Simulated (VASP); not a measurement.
# BaTiO3 (P4mm) in VASP: single point with PBEsol

Aim: the single point of BaTiO3 with PBEsol.

Program: VASP 6.6.1. These are calculated values, not measurements. Logs are shortened: lines on timing, memory, paths and dates and some standing lists are left out, and cuts for length are marked.

### 1 The cell of the first run

Symmetry: P4mm, No. 99, tetragonal system. The conventional cell has a = 3.965 Å, b = 3.965 Å, c = 4.104 Å, α = 90.00°, β = 90.00°, γ = 90.00°. Ba (site symmetry 4mm) has 12 O at 2.78 to 2.93 Å and 8 Ti at 3.44 to 3.51 Å within 3.7 Å. Within 2.4 Å of Ti (site symmetry 4mm) lie 6 O at 1.82 to 2.28 Å. O (site symmetry 4mm) has 2 Ti at 1.82 to 2.28 Å within 2.4 Å. Within 2.6 Å of O (site symmetry 2mm) lie 2 Ti at 1.99 Å.

### 2 Single point, PBEsol (12.91 Å³/atom)

The input, INCAR:

```
SYSTEM = BaTiO3
PREC     = Accurate       ! precision mode
ENCUT    = 600            ! plane-wave cutoff, eV
EDIFF    = 1E-6           ! SCF threshold, eV
ISMEAR   = 0              ! smearing method
SIGMA    = 0.01           ! smearing width, eV
LREAL    = .False.        ! projectors in reciprocal space
LASPH    = .True.         ! aspherical terms in the spheres
NELM     = 120            ! most SCF steps
ALGO     = Normal         ! electronic algorithm
ISIF     = 2              ! what is computed and relaxed
LWAVE    = .False.        ! write WAVECAR
LCHARG   = .False.        ! write CHGCAR
GGA      = PS             ! functional
NBANDS   = 28             ! bands
GGA_COMPAT= .False.
```

The input, KPOINTS:

```
regular mesh
0
Gamma
  8 8 8
  0 0 0
```

The input, POSCAR:

```
BaTiO3
1.0
    3.9654681013      0.0000000000      0.0000000000
    0.0000000000      3.9654681013      0.0000000000
    0.0000000000      0.0000000000      4.1040344556
Ba Ti O
1 1 3
Direct
    0.0000000000      0.0000000000     -0.0056068448
    0.5000000000      0.5000000000      0.4779441735
    0.5000000000      0.5000000000      0.0335410996
    0.5000000000      0.0000000000      0.5185607858
    0.0000000000      0.5000000000      0.5185607858
```

Potentials or basis: VASP PAW PBE potentials, release 64 (Ba_sv, Ti_sv, O).

Run with:

```
> cat potpaw_PBE.64/Ba_sv/POTCAR potpaw_PBE.64/Ti_sv/POTCAR potpaw_PBE.64/O/POTCAR > POTCAR
> mpirun -np 1 vasp_std > vasp.out
```

OUTCAR:

```text
SYSTEM = BaTiO3
   PREC = Accurate
   ENCUT = 600
   EDIFF = 1E-6
   ISMEAR = 0
   LREAL = .False.
   LASPH = .True.
   NELM = 120
   ISIF = 2
   GGA = PS

 ion  position               nearest neighbor table
   1  0.000  0.000  0.994-   4 2.78   5 2.78   5 2.78   4 2.78   3 2.81   3 2.81   3 2.81   3 2.81
                             4 2.93   5 2.93   5 2.93   4 2.93   2 3.44   2 3.44   2 3.44   2 3.44
   2  0.500  0.500  0.478-   3 1.82   4 1.99   5 1.99   4 1.99   5 1.99   3 2.28   1 3.44   1 3.44
                             1 3.44   1 3.44   1 3.51   1 3.51   1 3.51   1 3.51
   3  0.500  0.500  0.034-   2 1.82   2 2.28   1 2.81   1 2.81   1 2.81   1 2.81
   4  0.500  0.000  0.519-   2 1.99   2 1.99   1 2.78   1 2.78   1 2.93   1 2.93
   5  0.000  0.500  0.519-   2 1.99   2 1.99   1 2.78   1 2.78   1 2.93   1 2.93

  LATTYP: Found a simple tetragonal cell.
 ALAT       =     3.9654681013
 C/A-ratio  =     1.0349432528

  Lattice vectors:

 A1 = (   3.9654681013,   0.0000000000,   0.0000000000)
 A2 = (   0.0000000000,   3.9654681013,   0.0000000000)
 A3 = (   0.0000000000,   0.0000000000,   4.1040344556)

Analysis of symmetry for initial positions (statically):
=====================================================================
 Subroutine PRICEL returns:
 Original cell was already a primitive cell.

 Routine SETGRP: Setting up the symmetry group for a
 simple tetragonal supercell.

 Subroutine GETGRP returns: Found  8 space group operations
 (whereof  8 operations were pure point group operations)
 out of a pool of 16 trial point group operations.

The static configuration has the point symmetry C_4v.

Analysis of symmetry for dynamics (positions and initial velocities):
=====================================================================
 Subroutine PRICEL returns:
 Original cell was already a primitive cell.

 Routine SETGRP: Setting up the symmetry group for a
 simple tetragonal supercell.

 Subroutine GETGRP returns: Found  8 space group operations
 (whereof  8 operations were pure point group operations)
 out of a pool of 16 trial point group operations.

The dynamic configuration has the point symmetry C_4v.

 Subroutine INISYM returns: Found  8 space group operations
 (whereof  8 operations are pure point group operations),
 and found     1 'primitive' translations

----------------------------------------------------------------------------------------

                                     Primitive cell

  volume of cell :      64.5357

  direct lattice vectors                    reciprocal lattice vectors
     3.965468101  0.000000000  0.000000000     0.252177038  0.000000000  0.000000000
     0.000000000  3.965468101  0.000000000     0.000000000  0.252177038  0.000000000
     0.000000000  0.000000000  4.104034456     0.000000000  0.000000000  0.243662672

  length of vectors
     3.965468101  3.965468101  4.104034456     0.252177038  0.252177038  0.243662672

  position of ions in fractional coordinates (direct lattice)
     0.000000000  0.000000000  0.994393155
     0.500000000  0.500000000  0.477944173
     0.500000000  0.500000000  0.033541100
     0.500000000  0.000000000  0.518560786
     0.000000000  0.500000000  0.518560786

  ion indices of the primitive-cell ions
   primitive index   ion index
                 1           1
                 2           2
                 3           3
                 4           4
                 5           5

----------------------------------------------------------------------------------------

 KPOINTS: regular mesh

Automatic generation of k-mesh.
 Grid dimensions read from file:
 generate k-points for:    8    8    8

 Generating k-lattice:

  Cartesian coordinates                     Fractional coordinates (reciprocal lattice)
     0.031522130  0.000000000  0.000000000     0.125000000  0.000000000  0.000000000
     0.000000000  0.031522130  0.000000000     0.000000000  0.125000000  0.000000000
     0.000000000  0.000000000  0.030457834     0.000000000  0.000000000  0.125000000

  Length of vectors
     0.031522130  0.031522130  0.030457834

  Shift w.r.t. Gamma in fractional coordinates (k-lattice)
     0.000000000  0.000000000  0.000000000

 Subroutine IBZKPT returns following result:
 ===========================================

 Found     75 irreducible k-points:

 Following reciprocal coordinates:
            Coordinates               Weight
  0.000000  0.000000  0.000000      1.000000
  0.125000  0.000000  0.000000      4.000000
  0.250000  0.000000  0.000000      4.000000
  0.375000  0.000000  0.000000      4.000000
  0.500000  0.000000  0.000000      2.000000
  0.125000  0.125000  0.000000      4.000000
[... 16 lines left out ...]
  0.375000  0.125000  0.125000     16.000000
  0.500000  0.125000  0.125000      8.000000
 [... further k-points ...]
   k-points           NKPTS =     75   k-points in BZ     NKDIM =     75   number of bands    NBANDS=     28
   number of dos      NEDOS =    301   number of ions     NIONS =      5
   total plane-waves  NPLWV =  36864
   dimension x,y,z NGX =    32 NGY =   32 NGZ =   36
   dimension x,y,z NGXF=    64 NGYF=   64 NGZF=   72
   ions per type =               1   1   3
   NGX,Y,Z   is equivalent  to a cutoff of  13.42, 13.42, 14.58 a.u.
   NGXF,Y,Z  is equivalent  to a cutoff of  26.83, 26.83, 29.17 a.u.
 SYSTEM =  BaTiO3
   PREC   = accura    normal or accurate (medium, high low for compatibility)
   ISTART =      0    job   : 0-new  1-cont  2-samecut
   ICHARG =      2    charge: 1-file 2-atom 10-const
   ISPIN  =      1    spin polarized calculation?
   LNONCOLLINEAR =      F non collinear calculations
   LSORBIT =      F    spin-orbit coupling
   LASPH  =      T    aspherical Exc in radial PAW
   ENCUT  =  600.0 eV  44.10 Ry    6.64 a.u.   7.92  7.92  8.20*2*pi/ulx,y,z
   NELM   =    120;   NELMIN=  2; NELMDL= -5     # of ELM steps
   EDIFF  = 0.1E-05   stopping-criterion for ELM
   LREAL  =      F    real-space projection
   EDIFFG = 0.1E-04   stopping-criterion for IOM
   NSW    =      0    number of steps for IOM
   IBRION =     -1    ionic relax: 0-MD 1-quasi-New 2-CG
   NFREE  =      0    steps in history (QN), initial steepest desc. (CG)
   ISIF   =      2    stress and relaxation
   ISYM   =      2    0-nonsym 1-usesym 2-fastsym
   POTIM  = 0.5000    time-step for ionic-motion
   TEBEG  =    0.0;   TEEND  =   0.0 temperature during run
   PSTRESS=    0.0 pullay stress
   NELECT =      40.0000    total number of electrons
   NUPDOWN=      -1.0000    fix difference up-down
   EMIN   =  10.00;   EMAX   =-10.00  energy-range for DOS
   EFERMI =   0.00;   METHOD = LEGACY
   ISMEAR =     0;   SIGMA  =   0.01  broadening in eV -4-tet -1-fermi 0-gaus
   EFERMI_NEDOS =   21; number of points for ismear=-14 and -15
   IALGO  =     38    algorithm
   IMIX   =      4    mixing-type and parameters
     AMIX     =   0.40;   BMIX     =  1.00
     AMIX_MAG =   1.60;   BMIX_MAG =  1.00
  volume/ion in A,a.u.               =      12.91        87.10
  Fermi-wavevector in a.u.,A,eV,Ry     =   1.395816  2.637710 26.508264  1.948302
  Thomas-Fermi vector in A             =   2.519231
   LORBIT       =      0    0 simple, 1 ext, 2 COOP (PROOUT), +10 PAW based schemes
   GGA     = PS    functional components
   LHFCALC =     F    Hartree Fock is set to
   AEXX    =    0.0000 exact exchange contribution
   IVDW    =     0    specifies the selected vdW correction
   LEPSILON=     F    determine dielectric tensor
   LRPA    =     F    only Hartree local field effects (RPA)
 non-spin polarized calculation
 Gauss-broadening in eV      SIGMA  =   0.01
  energy-cutoff  :      600.00
  volume of cell :       64.54
 maximum number of plane-waves:      2176
 NGX is ok and might be reduce to    32

 number of electron      39.9999987 magnetization

 Free energy of the ion-electron system (eV)
  ---------------------------------------------------
  ext. energy  EPLUGINS =         0.00000000
  ---------------------------------------------------
  free energy    TOTEN  =       -42.00637004 eV

  energy without entropy =      -42.00637004  energy(sigma->0) =      -42.00637004

 E-fermi :   3.9544     XC(G=0): -11.4661

 val. band max:        3.7875268748   @ k =   0.5000   0.5000   0.5000
 cond. band min:       5.5583667305   @ k =   0.0000   0.0000   0.0000
 fundamental gap:      1.7708398557
 Fermi energy:         3.9543856035

 k-point     1 :       0.0000    0.0000    0.0000
  band No.  band energies     occupation
      1     -52.5046      2.00000
      2     -28.9337      2.00000
      3     -28.8299      2.00000
      4     -28.8299      2.00000
      5     -21.1746      2.00000
      6     -13.1584      2.00000
[... 20 lines left out ...]
     27       8.7400      0.00000
     28      10.6937      0.00000

 k-point     2 :       0.1250    0.0000    0.0000
  band No.  band energies     occupation
      1     -52.5044      2.00000
      2     -28.9333      2.00000
      3     -28.8388      2.00000
      4     -28.8295      2.00000
      5     -21.1562      2.00000
      6     -13.1669      2.00000
[... 20 lines left out ...]
     27       9.0492      0.00000
     28      11.0798      0.00000

 k-point     3 :       0.2500    0.0000    0.0000
  band No.  band energies     occupation
      1     -52.5040      2.00000
      2     -28.9325      2.00000
      3     -28.8601      2.00000
      4     -28.8287      2.00000
      5     -21.1111      2.00000
      6     -13.2362      2.00000
[... 20 lines left out ...]
     27       9.8130      0.00000
     28      11.9071      0.00000

 k-point     4 :       0.3750    0.0000    0.0000
  band No.  band energies     occupation
      1     -52.5035      2.00000
      2     -28.9316      2.00000
      3     -28.8813      2.00000
      4     -28.8279      2.00000
      5     -21.0651      2.00000
      6     -13.3474      2.00000
[... 20 lines left out ...]
     27      10.7188      0.00000
     28      11.7933      0.00000

 k-point     5 :       0.5000    0.0000    0.0000
  band No.  band energies     occupation
      1     -52.5034      2.00000
      2     -28.9312      2.00000
      3     -28.8901      2.00000
      4     -28.8276      2.00000
      5     -21.0457      2.00000
      6     -13.3999      2.00000
[... 20 lines left out ...]
     27      11.1856      0.00000
     28      11.7477      0.00000

 k-point     6 :       0.1250    0.1250    0.0000
  band No.  band energies     occupation
      1     -52.5042      2.00000
      2     -28.9330      2.00000
      3     -28.8386      2.00000
      4     -28.8382      2.00000
      5     -21.1387      2.00000
      6     -13.1626      2.00000
[... 463 lines left out ...]
      5     -21.1258      2.00000
      6     -13.1454      2.00000
[... 20 lines left out ...]
     27       9.5525      0.00000
     28      11.4009      0.00000

 k-point    22 :       0.2500    0.1250    0.1250
  band No.  band energies     occupation
      1     -52.5037      2.00000
      2     -28.9380      2.00000
      3     -28.8593      2.00000
      4     -28.8372      2.00000
      5     -21.0848      2.00000
      6     -13.1570      2.00000
[... 20 lines left out ...]
     27      10.2115      0.00000
     28      11.7894      0.00000

 k-point    23 :       0.3750    0.1250    0.1250
  band No.  band energies     occupation
      1     -52.5033      2.00000
      2     -28.9370      2.00000
      3     -28.8804      2.00000
      4     -28.8363      2.00000
      5     -21.0429      2.00000
      6     -13.2226      2.00000
[... 20 lines left out ...]
     27      11.0897      0.00000
     28      12.1767      0.00000

 k-point    24 :       0.5000    0.1250    0.1250
  band No.  band energies     occupation
      1     -52.5031      2.00000
      2     -28.9366      2.00000
      3     -28.8891      2.00000
      4     -28.8360      2.00000
      5     -21.0253      2.00000
      6     -13.2598      2.00000
[... 20 lines left out ...]
     27      11.4847      0.00000
     28      12.3273      0.00000

 [... further k-points ...]
[... 5 lines left out ...]
  --------------------------------------------------------------------------------------
  -------------------------------------------------------------------------------------
  Total       -0.2497261     -0.2497261     -0.2258108      0.0000000     -0.0000000      0.0000000
  in kB       -6.1997565     -6.1997565     -5.6060304      0.0000000     -0.0000000      0.0000000
  external PRESSURE =      -6.0018478 kB  Pullay stress =       0.0000000 kB

 VOLUME and BASIS-vectors are now :
 -----------------------------------------------------------------------------
  energy-cutoff  :      600.00
  volume of cell :       64.54
      direct lattice vectors                 reciprocal lattice vectors
     3.965468101  0.000000000  0.000000000     0.252177038  0.000000000  0.000000000
     0.000000000  3.965468101  0.000000000     0.000000000  0.252177038  0.000000000
     0.000000000  0.000000000  4.104034456     0.000000000  0.000000000  0.243662672

 POSITION                                       TOTAL-FORCE (eV/Angst)
 -----------------------------------------------------------------------------------
      0.00000      0.00000      4.08102        -0.000000     -0.000000      0.041895
      1.98273      1.98273      1.96150        -0.000000      0.000000      0.063529
      1.98273      1.98273      0.13765        -0.000000      0.000000     -0.061747
      1.98273      0.00000      2.12819        -0.000000     -0.000000     -0.021838
      0.00000      1.98273      2.12819         0.000000      0.000000     -0.021838
 -----------------------------------------------------------------------------------
    total drift:                                0.000000     -0.000000      0.000131

  FREE ENERGIE OF THE ION-ELECTRON SYSTEM (eV)
  ---------------------------------------------------
  free  energy   TOTEN  =       -42.0063700406 eV

  energy  without entropy=      -42.0063700406  energy(sigma->0) =      -42.00637004
```

Run time: 2 min. Hardware: 1 thread of Oxide Virtual Turin-like, shared host; peak memory 0.27 GiB.

What came out:

| Quantity | Value |
| --- | --- |
| Free energy | -42.0064 eV |
| Pressure | -0.6 GPa |
| Largest force | 0.064 eV/Å |
| Band gap on the k mesh | 1.77 eV (least direct gap 2.26 eV) |

Forces on the atoms (eV/Å):
```
Ba   0.000  0.000  0.042
Ti   0.000  0.000  0.064
O    0.000  0.000 -0.062
O    0.000  0.000 -0.022
O    0.000  0.000 -0.022
```

Levels at points of the mesh, in eV from the valence-band top:
| k point | band 16 | band 17 | band 18 | band 19 | band 20 | band 21 | band 22 | band 23 | band 24 | band 25 |
| --- | --- | --- | --- | --- | --- | --- | --- | --- | --- | --- |
| (0.00, 0.00, 0.00) | -1.59 | -1.31 | -0.68 | -0.49 | -0.49 | 1.77 | 2.28 | 2.28 | 4.16 | 4.30 |
| (0.50, 0.00, 0.00) | -2.07 | -1.98 | -1.76 | -1.38 | -1.16 | 2.39 | 3.54 | 3.63 | 4.20 | 5.80 |
| (0.50, 0.50, 0.00) | -3.00 | -1.94 | -1.09 | -1.09 | -0.07 | 3.66 | 3.66 | 4.01 | 4.44 | 7.60 |
| (0.00, 0.00, 0.50) | -2.13 | -2.08 | -2.08 | -0.74 | -0.74 | 1.92 | 3.55 | 3.55 | 4.15 | 6.09 |
| (0.50, 0.00, 0.50) | -2.76 | -1.82 | -1.08 | -1.03 | -0.40 | 3.57 | 3.58 | 3.88 | 4.96 | 7.46 |
| (0.50, 0.50, 0.50) | -2.57 | -2.57 | -0.32 | -0.32 | 0.00 | 4.15 | 4.15 | 4.22 | 6.19 | 6.46 |

Caveat: the PAW data sets were made with another functional, which shifts forces and pressure a little; spin-orbit coupling is left out, which moves the levels of the heavy elements. A k mesh can miss the band edges.
